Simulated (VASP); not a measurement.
Wanted: the native input for a VASP 6.6.1 run.

* Task: single point
* Functional: PBE
* Potentials or basis: VASP PAW PBE potentials, release 64 (Cs_sv, I)
* Cutoff: 520 eV
* k mesh: 1 × 1 × 1
* Occupations: fermi-dirac, width 0.1034 eV
* Spin: no spin polarisation
* Dipole correction: no
* Further INCAR settings: LREAL = Auto; ALGO = Normal; EDIFF = 1e-07; NBANDS = 78

The structure of CsI lies in POSCAR:

```
CsI
1.0
    0.0000000000      0.0000000000      9.2535900989
    9.2535900989      0.0000000000      0.0000000000
    0.0000000000      9.2535900989      0.0000000000
Cs I
8 8
Direct
    0.0039828866     -0.0145418155     -0.0010968716
    0.4249033033     -0.0218141281      0.0021203662
    0.0121269690      0.0448907933      0.5265338045
    0.4805131795      0.0023660006      0.5256626831
    0.0212973557      0.5268232057     -0.0117640828
    0.4752164244      0.4530068822      0.0097099611
    0.0002335310      0.4837418723      0.4937788416
    0.5030719915      0.4962701990      0.5335760442
    0.2793595753      0.2258489924      0.2710900281
    0.7698074935      0.2500302018      0.2306999745
    0.2655475306      0.2514695351      0.7498281127
    0.7328567537      0.2663614850      0.7586313987
    0.2785953314      0.7506406622      0.1890713746
    0.7541518400      0.7161752281      0.2616108963
    0.2465002205      0.7765461754      0.7431270379
    0.7555550792      0.7935681094      0.7137075372
```

This cell differs from its parent crystal: dynamics (nvt nose hoover) at 1200 K, volume x 1.04, from the last frame before.

These files were run (other wordings do the same):

INCAR

```
PREC     = Accurate       # precision mode
ENCUT    = 520            # plane-wave cutoff, eV
EDIFF    = 1E-7           # SCF threshold, eV
ISMEAR   = -1             # smearing method
SIGMA    = 0.1034         # smearing width, eV
LREAL    = Auto         
LASPH    = T              # aspherical terms in the spheres
NELM     = 100            # most SCF steps
ALGO     = Normal         # electronic algorithm
ISIF     = 2              # what is computed and relaxed
LWAVE    = F              # write WAVECAR
LCHARG   = F              # write CHGCAR
GGA      = PE             # functional
NBANDS   = 78             # bands
```

KPOINTS

```
regular mesh
0
Gamma
  1 1 1
```

Potentials or basis: VASP PAW PBE potentials, release 64 (Cs_sv, I).

Launch:

```sh
$ cat potpaw_PBE.64/Cs_sv/POTCAR potpaw_PBE.64/I/POTCAR > POTCAR
$ mpirun -np 1 vasp_gam > vasp.out
```

It gave:

| Property | Result |
| --- | --- |
| Pressure | 2.1 GPa |
| Largest force | 2.337 eV/Å |

Caveat: the k points lie up to 0.68 Å⁻¹ apart; the atoms stand as in a frame of molecular dynamics; forces of over 1 eV/Å act on the atoms, so gaps and moduli don't describe the material at rest.

Run time: 80 s on 1 thread of Intel(R) Xeon(R) 6975P-C (Granite Rapids), on a shared host, peak memory 0.62 GiB.
